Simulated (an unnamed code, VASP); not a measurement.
**Two plane-wave programs on BiO5**

INCAR

```
SYSTEM = BiO5
PREC = Accurate
ENCUT = 600
EDIFF = 1E-6
ISMEAR = 0
SIGMA = 0.1
LREAL = .False.
LASPH = .True.
NELM = 80
ALGO = Normal
ISIF = 3
LWAVE = .False.
LCHARG = .False.
GGA = PE
IBRION = 2
NSW = 90
EDIFFG = -0.04
```

File KPOINTS:

```
regular mesh
0
Gamma
  6 6 4
  0 0 0
```

POSCAR

```
BiO5
1.0
    4.0678412500      0.0000000000      0.0000000000
   -2.0339206200      3.5228538600      0.0000000000
    0.0000000000      0.0000000000      5.5218942500
Bi O
1 5
Direct
    0.0000000000      0.0000000000      0.5000000000
    0.6666666700      0.3333333300      0.7959949400
    0.0000000000      0.0000000000      0.0000000000
    0.6666666700      0.3333333300      0.2040050600
    0.3333333300      0.6666666700      0.2040050600
    0.3333333300      0.6666666700      0.7959949400
```

Input for the unnamed code:

```yaml
crystal:
  lattice:
    - [4.06784125, 0.0, 0.0]
    - [-2.03392062, 3.52285386, 0.0]
    - [0.0, 0.0, 5.52189425]
  atoms:
    - { symbol: Bi, position: [0.0, 0.0, 0.5] }
    - { symbol: O, position: [0.66666667, 0.33333333, 0.79599494] }
    - { symbol: O, position: [0.0, 0.0, 0.0] }
    - { symbol: O, position: [0.66666667, 0.33333333, 0.20400506] }
    - { symbol: O, position: [0.33333333, 0.66666667, 0.20400506] }
    - { symbol: O, position: [0.33333333, 0.66666667, 0.79599494] }
basis:
  ecutwfc: 420
kpoints:
  mp_grid: { grid: [6, 6, 4] }
hamiltonian:
  xc: pbe
scf:
  occupations: { method: gaussian, width: 0.1 }
  lower_state_search: "off"
output:
  forces: true
  stress: true
  eigenvalues: true
relax:
  adjacent_minimum: "off"
  f_tol: 0.04
  max_steps: 70
  cell: { stress_tol: 0.4 }
```

Change from the starting cell: species swapped into the BaSn5 type (P6/mmm, No. 191).

Alike in both runs: task relaxation of cell and atoms; functional PBE; k mesh 6 × 6 × 4; occupations gaussian, width 0.1 eV; no spin polarisation.

|  | VASP | unnamed code |
| --- | --- | --- |
| version | VASP 6.6.1 | unnamed code |
| potentials or method | VASP PAW PBE potentials, release 64 (Bi_d, O) | scalar-relativistic, plane waves, PAW |
| plane-wave cutoff (eV) | 600 | 420 |
| valence electrons in the cell | 45 | 45 |

|  | VASP | unnamed code | unnamed code less VASP |
| --- | --- | --- | --- |
| gap on the k mesh at the Fermi level, each at its own relaxed structure (eV) | none | none | - |
| relaxed volume (Å³/atom) | 10.84 | 10.87 | +0.023 |
| relaxed length of the cell vector where the two differ most in proportion (Å) | 5.383 | 5.399 | +0.0159 |

A gap of «none» marks a metal or a gap that the smearing closes.

Spin-orbit coupling is off throughout. Noted on VASP's run: the volume moved by over 15 %.

How long it took:

- unnamed code: 32 s of wall time on 1 thread of an Arm Neoverse V2, started by `dft run input.yaml --threads 1 --pin off --max-ram 2560MiB --backend cpu --events-out ev --progress --plain --runs-dir out`.

Each time is that of a single run on a host shared with other jobs, which can slow it. The unnamed code's time covers its whole relaxation, of 11 steps. The unnamed code was a development build. These times show the scale of the cost.
